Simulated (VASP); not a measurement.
Wanted: the native input for a VASP 6.6.1 run.

* Task: relaxation of cell and atoms
* Functional: PBEsol
* Potentials or basis: VASP PAW PBE potentials, release 64 (Ni, Sb)
* Cutoff: 600 eV
* k mesh: 12 × 12 × 8
* Occupations: gaussian, width 0.1 eV
* Spin: no spin polarisation
* Target pressure: -2 GPa
* Dipole correction: no
* Further INCAR settings: ALGO = Normal; EDIFF = 1e-06; IBRION = 2; EDIFFG = -0.008; NSW = 70; ISIF = 3

The structure of NiSb lies in POSCAR:

```
NiSb
1.0
    3.9412242126      0.0000000000      0.0000000000
   -1.9706121063      3.4132002901      0.0000000000
    0.0000000000      0.0000000000      5.1030356003
Ni Sb
2 2
Direct
    0.0000000000      0.0000000000      0.0000000000
    0.0000000000      0.0000000000      0.5000000000
    0.3333333333      0.6666666667      0.2500000000
    0.6666666667      0.3333333333      0.7500000000
```

These files were run (other wordings do the same):

INCAR

```
SYSTEM = NiSb
ALGO = Normal ; EDIFF = 1E-6
EDIFFG = -0.008 ; ENCUT = 600
GGA = PS ; IBRION = 2
ISIF = 3 ; ISMEAR = 0
LASPH = .True. ; LCHARG = .False.
LREAL = .False. ; LWAVE = .False.
NELM = 100 ; NSW = 70
PREC = Accurate ; PSTRESS = -20.0
SIGMA = 0.1
```

KPOINTS

```
k-points
0
Gamma
  12 12 8
  0 0 0
```

Potentials or basis: VASP PAW PBE potentials, release 64 (Ni, Sb).

Run with:

```bash
$ cat potpaw_PBE.64/Ni/POTCAR potpaw_PBE.64/Sb/POTCAR > POTCAR
$ mpirun -np 1 vasp_std > vasp.out
```

It gave:

```
Relaxed volume                                             : 17.12 Å³/atom
Relaxed cell                                               : a = 3.937 Å, b = 3.937 Å, c = 5.100 Å, α = 90.00°, β = 90.00°, γ = 120.00°
Space group after relaxing (to 0.1 Å)                      : P6_3/mmc (No. 194)
Energy change on relaxing (the run minimises the enthalpy) : -0.6 meV/atom
Ionic steps                                                : 4
Pressure after relaxing                                    : -2.0 GPa
Band gap on the k mesh                                     : zero (bands 15 and 16 overlap by 3.34 eV)
```

Caveat: the cell is relaxed towards a set pressure, so the run minimises the enthalpy, not the energy; the PAW data sets were made with another functional, which shifts forces and pressure a little; spin-orbit coupling is left out, which moves the levels of the heavy elements.

Wall time 3.4 min on 1 thread of AMD EPYC 9R45 96-Core Processor (Zen 5) (shared host), peak memory 0.28 GiB.
